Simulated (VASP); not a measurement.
# ZrO2: single point with r2SCAN

Crystal: ZrO2.

```
CELL_PARAMETERS angstrom
4.86765 0.00000 0.00000
0.00000 4.86765 0.00000
0.00000 0.00000 3.09418
ATOMIC_POSITIONS crystal
Zr 0.00000 0.00000 0.00000
Zr 0.50000 0.50000 0.50000
O 0.69424 0.30576 0.00000
O 0.19424 0.19424 0.50000
O 0.80576 0.80576 0.50000
O 0.30576 0.69424 0.00000
```

This cell differs from its parent crystal: strain +0.000 along x and y, -0.050 along z.

| Quantity | Value |
| --- | --- |
| Program | VASP 6.6.1 |
| Task | single point |
| Functional | r2SCAN |
| Potentials or basis | VASP PAW PBE potentials, release 64 (Zr_sv, O) |
| Cutoff | 660 eV |
| k mesh | 6 × 6 × 8 |
| Occupations | gaussian, width 0.05 eV |
| Spin | no spin polarisation |

```yaml
Pressure: 16.0 GPa
Largest_force: 0.588 eV/Å
Band_gap_on_the_k_mesh: 4.34 eV (least direct gap 4.38 eV)
```

Forces on the atoms (eV/Å):
```
Zr   0.000  0.000  0.000
Zr   0.000  0.000  0.000
O    0.416 -0.416  0.000
O    0.416  0.416  0.000
O   -0.416 -0.416  0.000
O   -0.416  0.416  0.000
```

Stress tensor (GPa, compression positive):
```
 9.03  0.00  0.00
 0.00  9.03  0.00
 0.00  0.00 29.86
```

Levels at points of the mesh, in eV from the valence-band top:
| k point | band 21 | band 22 | band 23 | band 24 | band 25 | band 26 | band 27 | band 28 |
| --- | --- | --- | --- | --- | --- | --- | --- | --- |
| (0.00, 0.00, 0.00) | -0.62 | -0.60 | -0.60 | 0.00 | 4.38 | 4.48 | 5.38 | 5.80 |
| (0.50, 0.00, 0.00) | -1.16 | -1.16 | -0.67 | -0.67 | 5.02 | 5.02 | 6.37 | 6.37 |
| (0.50, 0.50, 0.00) | -0.88 | -0.88 | -0.86 | -0.86 | 4.34 | 4.34 | 5.84 | 5.84 |
| (0.00, 0.00, 0.50) | -2.03 | -2.03 | -0.79 | -0.79 | 5.64 | 5.64 | 6.17 | 6.17 |
| (0.50, 0.00, 0.50) | -1.47 | -1.47 | -0.93 | -0.93 | 4.34 | 4.34 | 6.77 | 6.77 |
| (0.50, 0.50, 0.50) | -1.11 | -1.11 | -0.42 | -0.42 | 5.22 | 5.22 | 5.95 | 5.95 |

Run time: 11 min on 1 thread of Oxide Virtual Turin-like Processor, on a shared host, peak memory 0.28 GiB.

Caveat: the cell differs from its parent crystal (strain +0.000 along x and y, -0.050 along z); the stress differs along the axes, from 9 to 30 GPa; the PAW data sets were made with another functional, which shifts forces and pressure a little. A k mesh can miss the band edges.
